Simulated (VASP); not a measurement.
Here is a VASP 6.6.1 calculation.

File INCAR:

```
SYSTEM = NiO
PREC = Accurate
ENCUT = 600
EDIFF = 1E-6
ISMEAR = -1
SIGMA = 0.15
LREAL = .False.
LASPH = .True.
NELM = 200
ALGO = Normal
ISIF = 2
LWAVE = .False.
LCHARG = .True.
ISPIN = 2
MAGMOM = 2 0
LORBIT = 11
LMAXMIX = 4
LDAU = .True.
LDAUTYPE = 2
LDAUL = 2 -1
LDAUU = 4.5 0
LDAUJ = 0 0
LDAUPRINT = 1
GGA = PE
IVDW = 12
LELF = .True.
LVHAR = .True.
NBANDS = 19
GGA_COMPAT = .False.
```

The input KPOINTS:

```
Automatic mesh
0
Gamma
  13 13 13
  0 0 0
```

Contents of POSCAR:

```
NiO
1.0
    0.0000000000      2.0859000000      2.0859000000
    2.0859000000      0.0000000000      2.0859000000
    2.0859000000      2.0859000000      0.0000000000
Ni O
1 1
Direct
    0.0000000000      0.0000000000      0.0000000000
    0.5000000000      0.5000000000      0.5000000000
```

Potentials or basis: VASP PAW PBE potentials, release 64 (Ni, O).

Launch:

```sh
$ cat potpaw_PBE.64/Ni/POTCAR potpaw_PBE.64/O/POTCAR > POTCAR
$ mpirun -np 1 vasp_std > vasp.out
```

Problem. Estimate the dispersion energy per atom.

Solution. -0.266 eV.

Problem. What does it give for the site moments?

Solution. Ni +1.77; O +0.21 μB.

Eigenvalues of the final occupation matrices:
```tsv
site	spin	trace	eigenvalues
site 1 d	1	4.99	0.98 0.98 0.98 1.03 1.03
site 1 d	2	3.25	0.16 0.16 0.98 0.98 0.98
```

Caveat: an odd mesh through Γ misses points on the zone boundary, where band edges can lie; a cell with one magnetic atom can't hold antiferromagnetic order, which such compounds often take. The state reached can hang on the start; a lower one may exist.

Run time: the PBE+D3(BJ)+U single point behind this (2 atoms in its input) took 2.5 min of wall time on one MPI rank of Intel Xeon 8259CL. The host was shared, so the time is rough.
